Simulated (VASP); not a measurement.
Set up this calculation in VASP 6.6.1, as the native input.

* Task: single point
* Functional: PBEsol
* Potentials or basis: VASP PAW PBE potentials, release 64 (Hf_pv, H)
* Cutoff: 520 eV
* k mesh: 16 × 16 × 16
* Occupations: fermi-dirac, width 0.15 eV
* Spin: no spin polarisation
* Dipole correction: no
* Further INCAR settings: ALGO = Normal; EDIFF = 1e-06; NBANDS = 14

The structure of HfH3 lies in POSCAR:

```
HfH3
1.0
   -1.5379133600      1.5227432000      3.0340320000
    1.5227432000     -1.5379133600      3.0340320000
    1.5302808000      1.5302808000     -3.0416645600
Hf H
1 3
Direct
    0.0000000000      0.0000000000      0.0000000000
    0.7500000000      0.2500000000      0.5000000000
    0.2500000000      0.7500000000      0.5000000000
    0.5000000000      0.5000000000      0.0000000000
```

The input as run:

INCAR

```
PREC = Accurate
ENCUT = 520
EDIFF = 1E-6
ISMEAR = -1
SIGMA = 0.15
LREAL = F
LASPH = T
NELM = 60
ALGO = Normal
ISIF = 2
LWAVE = F
LCHARG = T
GGA = PS
LELF = T
LVHAR = T
NBANDS = 14
```

KPOINTS

```
regular mesh
0
Gamma
  16 16 16
```

Potentials or basis: VASP PAW PBE potentials, release 64 (Hf_pv, H).

Launch:

```sh
$ cat potpaw_PBE.64/Hf_pv/POTCAR potpaw_PBE.64/H/POTCAR > POTCAR
$ mpirun -np 1 vasp_std > vasp.out
```

It gave:

The pressure is -4.8 GPa. The band gap on the k mesh is zero (an odd number of electrons rules out a gap without spin polarisation).

Caveat: the cell stands under tension; the PAW data sets were made with another functional, which shifts forces and pressure a little; spin-orbit coupling is left out, which moves the levels of the heavy elements; an odd number of electrons without spin polarisation forces a metal; a magnetic or distorted state may lie lower.

Wall time 5.2 min on 1 thread of AMD EPYC 9R45 96-Core Processor (Zen 5), on a shared host, peak memory 0.49 GiB.
